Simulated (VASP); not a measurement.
# Sn15HO16 (a cell with a defect) in VASP: single point with PBE+D3(BJ)

Aim: the single point of Sn15HO16 (a cell with a defect) with PBE+D3(BJ).

All numbers are computed with VASP 6.6.1; they aren't measurements. Logs are shortened: lines on timing, memory, paths and dates and some standing lists are left out, and cuts for length are marked.

## (1) The cell of the first run

The cell holds a defect, 32 atoms: a = 9.029 Å, b = 9.029 Å, c = 9.029 Å, α = 106.13°, β = 106.13°, γ = 116.38°.

## (2) Single point, PBE+D3(BJ) (atoms taken out, then relaxed in part)

INCAR reads:

```
PREC     = Accurate       # precision mode
ENCUT    = 520            # plane-wave cutoff, eV
EDIFF    = 1E-6           # SCF threshold, eV
ISMEAR   = 0              # smearing method
SIGMA    = 0.1            # smearing width, eV
LREAL    = Auto         
LASPH    = T              # aspherical terms in the spheres
NELM     = 120            # most SCF steps
ALGO     = Normal         # electronic algorithm
ISIF     = 2              # what is computed and relaxed
LWAVE    = F              # write WAVECAR
LCHARG   = F              # write CHGCAR
GGA      = PE             # functional
IVDW     = 12             # dispersion correction
NBANDS   = 176            # bands
GGA_COMPAT= F            
KPAR     = 4
```

KPOINTS reads:

```
Automatic mesh
0
Gamma
  4 4 4
  0.5 0.5 0.5
```

POSCAR reads:

```
Sn15HO16
1.0
    0.0000000000      7.6731101714      4.7594503434
    0.0000000000     -7.6731101714      4.7594503434
    7.6731101714      0.0000000000     -4.7594503434
Sn O H
15 16 1
Direct
    0.2438769979      0.2437066459      0.2507976194
    0.7437066459      0.7438769979      0.2507976194
    0.9905570293      0.4905570293      0.2436767247
    0.2489413152      0.7489413152      0.7456031954
    0.4961554679      0.5008616073      0.7488683084
    1.0008616073      0.9961554679      0.7488683084
    0.7420532207      0.2420532207      0.7399004434
    0.7505549611     -0.0010343373     -0.0103548576
    0.4989656627      0.2505549611     -0.0103548576
    0.0036168079      0.7605353620      0.0084454050
    0.2605353620      0.5036168079      0.0084454050
    0.5026499292      0.7597050033      0.4940455568
    0.7554377910      0.5053383000      0.5034682658
    0.2597050033      0.0026499292      0.4940455568
    0.0053383000      0.2554377910      0.5034682658
    0.2591896003      0.7591896003      0.0142178102
   -0.0050897516     -0.0036473013     -0.0087550902
    0.4963526987      0.4949102484     -0.0087550902
    0.7460386825      0.2460386825     -0.0071100506
   -0.0000320810      0.4999679190      0.4947803443
    0.2519225259      0.2620535585      0.5071536658
    0.7620535585      0.7519225259      0.5071536658
    0.4997595697     -0.0002404303      0.5153824514
    0.5026569550      0.7286824033      0.2503188815
    0.2286824033      0.0026569550      0.2503188815
    0.7431041901      0.4924050176      0.2446256171
   -0.0075949824      0.2431041901      0.2446256171
    0.2473103149      0.5086787668      0.7564401409
    0.5030147555      0.2582861924      0.7467966819
    0.0086787668      0.7473103149      0.7564401409
    0.7582861924      0.0030147555      0.7467966819
    0.3627685199      0.8627685199      0.1280543077
```

Potentials or basis: VASP PAW PBE potentials, release 64 (Sn_d, O, H).

The run is started by

```console
$ cat potpaw_PBE.64/Sn_d/POTCAR potpaw_PBE.64/O/POTCAR potpaw_PBE.64/H/POTCAR > POTCAR
$ mpirun -np 4 vasp_std > vasp.out
```

OUTCAR:

```text
PREC = Accurate
   ENCUT = 520
   EDIFF = 1E-6
   ISMEAR = 0
   LREAL = Auto
   LASPH = T
   NELM = 120
   ISIF = 2
   GGA = PE
   IVDW = 12
 IVDW          = 12

 ion  position               nearest neighbor table
   1  0.244  0.244  0.251-  25 2.12  21 2.25  27 2.25  17 2.29  10 3.49  14 3.51  15 3.56   8 3.58
                            11 3.61  13 3.68  12 3.71   9 3.72
   2  0.744  0.744  0.251-  24 2.12  22 2.25  26 2.25  18 2.29  11 3.49  12 3.51  13 3.56   9 3.58
                            10 3.61  15 3.68  14 3.71   8 3.72
   3  0.991  0.491  0.244-  20 2.22  19 2.23  26 2.24  27 2.24   8 3.56   9 3.56  13 3.59  15 3.59
                            10 3.64  11 3.64  12 3.68  14 3.68
   4  0.249  0.749  0.746-  28 2.19  30 2.19  20 2.26  16 2.38  13 3.56  15 3.56   8 3.62   9 3.62
                            14 3.64  12 3.64  10 3.68  11 3.68
   5  0.496  0.501  0.749-  21 2.18  18 2.20  29 2.21  28 2.30  15 3.54   9 3.55  11 3.58   8 3.58
                            14 3.62  13 3.64  10 3.66  12 3.70
   6  0.001  0.996  0.749-  22 2.18  17 2.20  31 2.21  30 2.30  13 3.54   8 3.55  10 3.58   9 3.58
                            12 3.62  15 3.64  11 3.66  14 3.70
   7  0.742  0.242  0.740-  23 2.12  29 2.24  31 2.24  19 2.26  12 3.49  14 3.49   8 3.57   9 3.57
                            13 3.60  15 3.60  11 3.75  10 3.75
   8  0.751  0.999  0.990-  17 2.21  31 2.22  19 2.24  27 2.24   6 3.55   3 3.56   7 3.57   1 3.58
                             5 3.58   4 3.62   2 3.72
   9  0.499  0.251  0.990-  18 2.21  29 2.22  19 2.24  26 2.24   5 3.55   3 3.56   7 3.57   2 3.58
                             6 3.58   4 3.62   1 3.72
  10  0.004  0.761  0.008-  25 2.15  17 2.21  30 2.26  16 2.30   1 3.49   6 3.58   2 3.61   3 3.64
                             5 3.66   4 3.68  14 3.73   7 3.75
  11  0.261  0.504  0.008-  24 2.15  18 2.21  28 2.26  16 2.30   2 3.49   5 3.58   1 3.61   3 3.64
                             6 3.66   4 3.68  12 3.73   7 3.75
  12  0.503  0.760  0.494-  23 2.13  24 2.14  31 2.27  22 2.35   7 3.49   2 3.51   6 3.62   4 3.64
                             3 3.68   5 3.70   1 3.71  11 3.73  14 3.73
  13  0.755  0.505  0.503-  22 2.19  20 2.25  30 2.26  26 2.28   6 3.54   2 3.56   4 3.56   3 3.59
                             7 3.60   5 3.64   1 3.68
  14  0.260  0.003  0.494-  23 2.13  25 2.14  29 2.27  21 2.35   7 3.49   1 3.51   5 3.62   4 3.64
                             3 3.68   6 3.70   2 3.71  10 3.73  12 3.73
  15  0.005  0.255  0.503-  21 2.19  20 2.25  28 2.26  27 2.28   5 3.54   1 3.56   4 3.56   3 3.59
                             7 3.60   6 3.64   2 3.68
  16  0.259  0.759  0.014-  32 0.98  11 2.30  10 2.30   4 2.38
  17  0.995  0.996  0.991-   6 2.20  10 2.21   8 2.21   1 2.29
  18  0.496  0.495  0.991-   5 2.20  11 2.21   9 2.21   2 2.29
  19  0.746  0.246  0.993-   3 2.23   8 2.24   9 2.24   7 2.26
  20  1.000  0.500  0.495-   3 2.22  13 2.25  15 2.25   4 2.26
  21  0.252  0.262  0.507-   5 2.18  15 2.19   1 2.25  14 2.35
  22  0.762  0.752  0.507-   6 2.18  13 2.19   2 2.25  12 2.35
  23  0.500  1.000  0.515-   7 2.12  12 2.13  14 2.13
  24  0.503  0.729  0.250-   2 2.12  12 2.14  11 2.15
  25  0.229  0.003  0.250-   1 2.12  14 2.14  10 2.15
  26  0.743  0.492  0.245-   3 2.24   9 2.24   2 2.25  13 2.28
  27  0.992  0.243  0.245-   3 2.24   8 2.24   1 2.25  15 2.28
  28  0.247  0.509  0.756-   4 2.19  15 2.26  11 2.26   5 2.30
  29  0.503  0.258  0.747-   5 2.21   9 2.22   7 2.24  14 2.27
  30  0.009  0.747  0.756-   4 2.19  13 2.26  10 2.26   6 2.30
  31  0.758  0.003  0.747-   6 2.21   8 2.22   7 2.24  12 2.27
  32  0.363  0.863  0.128-  16 0.98

  LATTYP: Found a body centered tetragonal cell.
 ALAT       =    10.8514164700
 C/A-ratio  =     0.8772035165

  Lattice vectors:

 A1 = (   0.0000000000,   7.6731101714,   4.7594503434)
 A2 = (   0.0000000000,  -7.6731101714,   4.7594503434)
 A3 = (   7.6731101714,   0.0000000000,  -4.7594503434)

Analysis of symmetry for initial positions (statically):
=====================================================================
 Subroutine PRICEL returns:
 Original cell was already a primitive cell.

 Routine SETGRP: Setting up the symmetry group for a
 body centered tetragonal supercell.

 Subroutine GETGRP returns: Found  2 space group operations
 (whereof  1 operations were pure point group operations)
 out of a pool of 16 trial point group operations.

The static configuration has the point symmetry C_1 .
 The point group associated with its full space group is C_1h.

Analysis of symmetry for dynamics (positions and initial velocities):
=====================================================================
 Subroutine PRICEL returns:
 Original cell was already a primitive cell.
[... 107 lines left out ...]

  Cartesian coordinates                     Fractional coordinates (reciprocal lattice)
     0.016290656  0.016290656  0.026263537     0.250000000  0.000000000  0.000000000
     0.016290656 -0.016290656  0.026263537     0.000000000  0.250000000  0.000000000
     0.032581312  0.000000000  0.000000000     0.000000000  0.000000000  0.250000000

  Length of vectors
     0.034936290  0.034936290  0.032581312

  Shift w.r.t. Gamma in fractional coordinates (k-lattice)
     0.500000000  0.500000000  0.500000000

 Subroutine IBZKPT returns following result:
 ===========================================

 Found     20 irreducible k-points:

 Following reciprocal coordinates:
            Coordinates               Weight
  0.125000  0.125000  0.125000      2.000000
  0.375000 -0.125000 -0.125000      4.000000
  0.125000  0.125000 -0.375000      2.000000
  0.375000  0.125000  0.125000      4.000000
 -0.375000 -0.125000 -0.375000      4.000000
 -0.125000  0.125000  0.125000      4.000000
[... 12 lines left out ...]
 -0.375000  0.375000  0.375000      4.000000
 -0.375000 -0.375000  0.375000      2.000000
   k-points           NKPTS =     20   k-points in BZ     NKDIM =     20   number of bands    NBANDS=    176
   number of dos      NEDOS =    301   number of ions     NIONS =     32
   total plane-waves  NPLWV = 343000
   dimension x,y,z NGX =    70 NGY =   70 NGZ =   70
   dimension x,y,z NGXF=   140 NGYF=  140 NGZF=  140
   ions per type =              15  16   1
   NGX,Y,Z   is equivalent  to a cutoff of  12.89, 12.89, 12.89 a.u.
   NGXF,Y,Z  is equivalent  to a cutoff of  25.78, 25.78, 25.78 a.u.
 SYSTEM =  unknown system
   PREC   = accura    normal or accurate (medium, high low for compatibility)
   ISTART =      0    job   : 0-new  1-cont  2-samecut
   ICHARG =      2    charge: 1-file 2-atom 10-const
   ISPIN  =      1    spin polarized calculation?
   LNONCOLLINEAR =      F non collinear calculations
   LSORBIT =      F    spin-orbit coupling
   LASPH  =      T    aspherical Exc in radial PAW
   ENCUT  =  520.0 eV  38.22 Ry    6.18 a.u.  16.79 16.79 16.79*2*pi/ulx,y,z
   NELM   =    120;   NELMIN=  2; NELMDL= -5     # of ELM steps
   EDIFF  = 0.1E-05   stopping-criterion for ELM
   LREAL  =      T    real-space projection
   EDIFFG = 0.1E-04   stopping-criterion for IOM
   NSW    =      0    number of steps for IOM
   IBRION =     -1    ionic relax: 0-MD 1-quasi-New 2-CG
   NFREE  =      0    steps in history (QN), initial steepest desc. (CG)
   ISIF   =      2    stress and relaxation
   ISYM   =      2    0-nonsym 1-usesym 2-fastsym
   POTIM  = 0.5000    time-step for ionic-motion
   TEBEG  =    0.0;   TEEND  =   0.0 temperature during run
   PSTRESS=    0.0 pullay stress
   NELECT =     307.0000    total number of electrons
   NUPDOWN=      -1.0000    fix difference up-down
   EMIN   =  10.00;   EMAX   =-10.00  energy-range for DOS
   EFERMI =   0.00;   METHOD = LEGACY
   ISMEAR =     0;   SIGMA  =   0.10  broadening in eV -4-tet -1-fermi 0-gaus
   EFERMI_NEDOS =   21; number of points for ismear=-14 and -15
   IALGO  =     38    algorithm
   IMIX   =      4    mixing-type and parameters
     AMIX     =   0.40;   BMIX     =  1.00
     AMIX_MAG =   1.60;   BMIX_MAG =  1.00
  volume/ion in A,a.u.               =      17.51       118.19
  Fermi-wavevector in a.u.,A,eV,Ry     =   1.339505  2.531298 24.412582  1.794274
  Thomas-Fermi vector in A             =   2.467892
   LORBIT       =      0    0 simple, 1 ext, 2 COOP (PROOUT), +10 PAW based schemes
   GGA     = PE    functional components
   LHFCALC =     F    Hartree Fock is set to
   AEXX    =    0.0000 exact exchange contribution
   IVDW    =    12    specifies the selected vdW correction
   LEPSILON=     F    determine dielectric tensor
   LRPA    =     F    only Hartree local field effects (RPA)
 non-spin polarized calculation
 Gauss-broadening in eV      SIGMA  =   0.10
  energy-cutoff  :      520.00
  volume of cell :      560.44
 maximum number of plane-waves:     15108
 NGX is ok and might be reduce to    70

 number of electron     306.9999994 magnetization

 Free energy of the ion-electron system (eV)
  ---------------------------------------------------
  ext. energy  EPLUGINS =         0.00000000
  ---------------------------------------------------
  free energy    TOTEN  =      -180.29758436 eV

  energy without entropy =     -180.28620892  energy(sigma->0) =     -180.29189664

 E-fermi :   6.2186     XC(G=0):  -9.9942

 val. band max:        6.1347094902   @ k =  -0.1250  -0.1250  -0.3750
 cond. band min:       6.2261333449   @ k =  -0.3750   0.3750   0.3750
 fundamental gap:      0.0914238546
 Fermi energy:         6.2186168026

 k-point     1 :       0.1250    0.1250    0.1250
  band No.  band energies     occupation
      1     -15.4569      2.00000
      2     -15.4238      2.00000
      3     -15.4156      2.00000
      4     -15.4047      2.00000
      5     -15.3849      2.00000
      6     -15.3794      2.00000
[... 3349 lines left out ...]
    164       9.4286      0.00000
    165       9.4587      0.00000
 [bands above 165 left out]

------------------------ aborting loop because EDIFF is reached ----------------------------------------

 Edisp (eV)   -6.87671

 E8    (eV) :    -2.9506

  FORCE on cell =-STRESS in cart. coord.  units (eV):
  Direction    XX          YY          ZZ          XY          YZ          ZX
  --------------------------------------------------------------------------------------
  -------------------------------------------------------------------------------------
  Total      -1.75524    -1.08623     0.39137     0.00000     0.00000    -0.04426
  in kB      -5.01783    -3.10529     1.11883     0.00000     0.00000    -0.12653
  external pressure =       -2.33 kB  Pullay stress =        0.00 kB

 VOLUME and BASIS-vectors are now :
 -----------------------------------------------------------------------------
  energy-cutoff  :      520.00
  volume of cell :      560.44
      direct lattice vectors                 reciprocal lattice vectors
     0.000000000  7.673110171  4.759450343     0.065162625  0.065162625  0.105054148
     0.000000000 -7.673110171  4.759450343     0.065162625 -0.065162625  0.105054148
     7.673110171  0.000000000 -4.759450343     0.130325250  0.000000000  0.000000000

 POSITION                                       TOTAL-FORCE (eV/Angst)
 -----------------------------------------------------------------------------------
      1.92440      0.00131      1.12697        -0.007371     -0.018756      0.081471
      1.92440     -0.00131      5.88642        -0.007371      0.018756      0.081471
      1.86976      3.83656      5.88952         0.004402      0.000000      0.089424
      5.72110     -3.83656      1.20071         0.004873      0.000000      0.083986
      5.74615     -0.03611      1.18105         0.003478     -0.008995      0.079594
      5.74615     -7.63700      1.18105         0.003478      0.008995      0.079594
[... 24 lines left out ...]
      5.73025      5.79528      0.06903         0.002405     -0.002041      0.001546
      0.98257     -3.83656      5.22341         0.107861      0.000000      0.042628
 -----------------------------------------------------------------------------------
    total drift:                               -0.009428      0.000000      0.027349

  FREE ENERGIE OF THE ION-ELECTRON SYSTEM (eV)
  ---------------------------------------------------
  free  energy   TOTEN  =      -187.1742983935 eV

  energy  without entropy=     -187.1629229538  energy(sigma->0) =     -187.16861067
```

Wall time 35 min (4 MPI ranks of Oxide Virtual Turin-like, shared host); peak memory 1.5 GiB.

Results:

```yaml
Free_energy: -187.1743 eV
Pressure: -0.2 GPa
Largest_force: 0.116 eV/Å
Band_gap_on_the_k_mesh: zero (an odd number of electrons rules out a gap without spin polarisation)
Dispersion_energy_per_atom: -0.215 eV
```

Forces in eV/Å, atoms in the order of the input:
```
Sn  -0.007 -0.019  0.081
Sn  -0.007  0.019  0.081
Sn   0.004  0.000  0.089
Sn   0.005  0.000  0.084
Sn   0.003 -0.009  0.080
Sn   0.003  0.009  0.080
Sn  -0.011  0.000  0.096
Sn  -0.002  0.011 -0.089
Sn  -0.002 -0.011 -0.089
Sn  -0.007  0.007 -0.083
Sn  -0.007 -0.007 -0.083
Sn   0.011  0.015 -0.073
Sn   0.000 -0.001 -0.076
Sn   0.011 -0.015 -0.073
Sn   0.000  0.001 -0.076
O   -0.094  0.000 -0.022
O    0.007 -0.002  0.008
O    0.007  0.002  0.008
O   -0.005  0.000  0.004
O    0.004  0.000  0.002
O   -0.005  0.014 -0.010
O   -0.005 -0.014 -0.010
O   -0.021  0.000  0.008
O    0.003 -0.014  0.016
O    0.003  0.014  0.016
O    0.005 -0.003 -0.004
O    0.005  0.003 -0.004
O   -0.006  0.010 -0.004
O    0.002  0.002  0.002
O   -0.006 -0.010 -0.004
O    0.002 -0.002  0.002
H    0.108  0.000  0.043
```

Stress tensor (GPa, compression positive):
```
-0.50  0.00 -0.01
 0.00 -0.31  0.00
-0.01  0.00  0.11
```

Levels at points of the mesh, in eV from the Fermi level:
| k point | band 151 | band 152 | band 153 | band 154 | band 155 | band 156 |
| --- | --- | --- | --- | --- | --- | --- |
| (0.12, 0.12, 0.12) | -1.19 | -0.91 | -0.82 | 0.17 | 1.18 | 1.32 |

Caveat: the cell differs from its parent crystal (atoms taken out, then relaxed in part); spin-orbit coupling is left out, which moves the levels of the heavy elements; an odd number of electrons without spin polarisation forces a metal; a magnetic or distorted state may lie lower.

The gap in the log of VASP goes by the Fermi energy; the results here count the filled bands.